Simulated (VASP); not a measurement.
**Sr3AlN3: electric field gradients with PBE**

The system is Sr3AlN3.

```
CELL_PARAMETERS angstrom
7.66141 0.00000 0.00000
-3.83071 6.63498 0.00000
0.00000 0.00000 5.39586
ATOMIC_POSITIONS crystal
Sr 0.92782 0.64065 0.25000
Sr 0.71283 0.07218 0.25000
Sr 0.35935 0.28718 0.25000
Sr 0.07218 0.35935 0.75000
Sr 0.28718 0.92782 0.75000
Sr 0.64065 0.71283 0.75000
Al 0.66667 0.33333 0.75000
Al 0.33333 0.66667 0.25000
N 0.89393 0.58950 0.75000
N 0.69557 0.10607 0.75000
N 0.41050 0.30443 0.75000
N 0.10607 0.41050 0.25000
N 0.30443 0.89393 0.25000
N 0.58950 0.69557 0.25000
```

```
Program                : VASP 6.6.1
Task                   : electric field gradients
Functional             : PBE
Potentials or basis    : VASP PAW PBE potentials, release 64 (Sr_sv, Al, N)
Cutoff                 : 520 eV
k mesh                 : 4 × 4 × 5
Occupations            : fermi-dirac, width 0.02 eV
Spin                   : no spin polarisation
Dipole correction      : no
Further INCAR settings : ALGO = Normal; EDIFF = 1e-08; NBANDS = 61
```

The pressure is 0.0 GPa, the band gap on the k mesh is 0.50 eV and the largest electric field gradient by atom is Sr +109.8; Al +64.0; N -19.6 V/Å².

Forces in eV/Å, atoms in the order of the input:
```
Sr  -0.002  0.002  0.000
Sr   0.002  0.001  0.000
Sr  -0.001 -0.002  0.000
Sr   0.002 -0.002  0.000
Sr  -0.002 -0.001  0.000
Sr   0.001  0.002  0.000
Al   0.000  0.000  0.000
Al   0.000  0.000  0.000
N    0.001  0.000  0.000
N   -0.001 -0.001  0.000
N    0.000  0.001  0.000
N   -0.001  0.000  0.000
N    0.001  0.001  0.000
N    0.000 -0.001  0.000
```

Levels at points of the mesh, in eV from the valence-band top:
| k point | band 46 | band 47 | band 48 | band 49 | band 50 | band 51 |
| --- | --- | --- | --- | --- | --- | --- |
| (0.00, 0.00, 0.00) | -0.09 | -0.09 | 0.00 | 0.50 | 2.27 | 2.28 |
| (0.50, 0.00, 0.00) | -0.19 | -0.07 | -0.06 | 1.82 | 1.84 | 2.14 |

Electric field gradients, principal values (V/Å²):
```tsv
atom	least	middle	greatest (by size)
1 Sr	-53.179	-56.654	109.834
2 Sr	-53.179	-56.655	109.834
3 Sr	-53.179	-56.654	109.834
4 Sr	-53.179	-56.654	109.834
5 Sr	-53.179	-56.655	109.834
6 Sr	-53.179	-56.654	109.834
7 Al	-31.991	-31.991	63.982
8 Al	-31.991	-31.991	63.982
9 N	6.999	12.597	-19.596
10 N	6.999	12.597	-19.596
11 N	6.999	12.597	-19.596
12 N	6.999	12.597	-19.596
13 N	6.999	12.597	-19.596
14 N	6.999	12.597	-19.596
```

Run time: 7.3 min on 1 thread of AMD EPYC 7R43 64-Core Processor (Zen 3) (shared host), peak memory 0.42 GiB.

Caveat: semilocal functionals underestimate gaps, and a narrow one can read as zero; without QUAD_EFG the Cq values of the log hold for a quadrupole moment of 1 mb, not for the nuclei. A k mesh can miss the band edges.
